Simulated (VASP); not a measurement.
Runs of VASP 6.6.1 on CoSi2. The structure is that of space group Fm-3m (No. 225), or close to it. The cells are those of the table. 

```tsv
cell	gap on the mesh (eV)	pressure (GPa)	largest force (eV/Å)
a = 3.733, b = 3.790, c = 3.790 Å, angles 61.0, 60.5, 60.5°, 3 atoms	none	(a)	0.27
a = 3.818, b = 3.790, c = 3.790 Å, angles 59.5, 59.8, 59.8°, 3 atoms	none	-0.1	0.13
a = 3.889, b = 3.791, c = 3.791 Å, angles 58.3, 59.1, 59.1°, 3 atoms	none	0.3	0.48
a = 3.875, b = 3.790, c = 3.790 Å, angles 58.5, 59.3, 59.3°, 3 atoms	none	(b)	0.41
a = 3.676, b = 3.791, c = 3.791 Å, angles 62.0, 61.0, 61.0°, 3 atoms	none	0.6	0.55
```

Alike in all rows: task single point; level PBE; potentials or basis VASP PAW PBE potentials, release 64 (Co, Si); no spin polarisation; k mesh 16 × 16 × 16; cutoff (eV) 520; smearing gaussian 0.15 eV.

Question: Estimate the missing entries.

Answer: (a) 0.0; (b) 0.2.

Caveats: the run has no spin polarisation.

A gap of «none» marks levels without a gap at the run's occupations.

Run times: 5 timed runs behind this (PBE single point; inputs of 3 atoms) needed 7.6 to 11 min of wall time each (median 8.5 min), on one MPI rank of Intel Xeon 8259CL. Launch command: `mpirun -np 1 vasp_std > vasp.out`. The hosts were shared, so the times are rough.
